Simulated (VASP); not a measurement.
Crystal: BN.

```
B N
1.0
     2.53600    0.00000    0.00000
    -1.26800    2.19624    0.00000
     0.00000    0.00000    4.19900
B N
2 2
Direct
  0.66667 0.33333 0.00000
  0.33333 0.66667 0.50000
  0.66667 0.33333 0.37500
  0.33333 0.66667 0.87500
```

Program: VASP 6.6.1. Alike in all runs: task single point; level LDA; potentials or basis VASP PAW LDA potentials, release 64 (B, N); no spin polarisation; cell as given; cutoff (eV) 600; smearing gaussian 0.01 eV.

Problem. Order these runs on this cell by their band gap on the k mesh, lowest first.
A. k mesh 4 × 4 × 2
B. k mesh 7 × 7 × 4
C. k mesh 9 × 9 × 5

Solution. C (4.97 eV), B (5.37 eV), A (6.08 eV).

Caveats: some runs use coarse meshes; the cell stands under tension (at least some runs).

A k mesh can miss the band edges, odd and even meshes differently.

Timing: 3 timed runs behind this (LDA single point; inputs of 4 atoms) took 5 to 12 s of wall time each, on one MPI rank of Intel Xeon (Emerald Rapids) or Intel Xeon 8481C. Launch command: `mpirun -np 1 vasp_std > vasp.out`. The hosts were shared with other jobs.
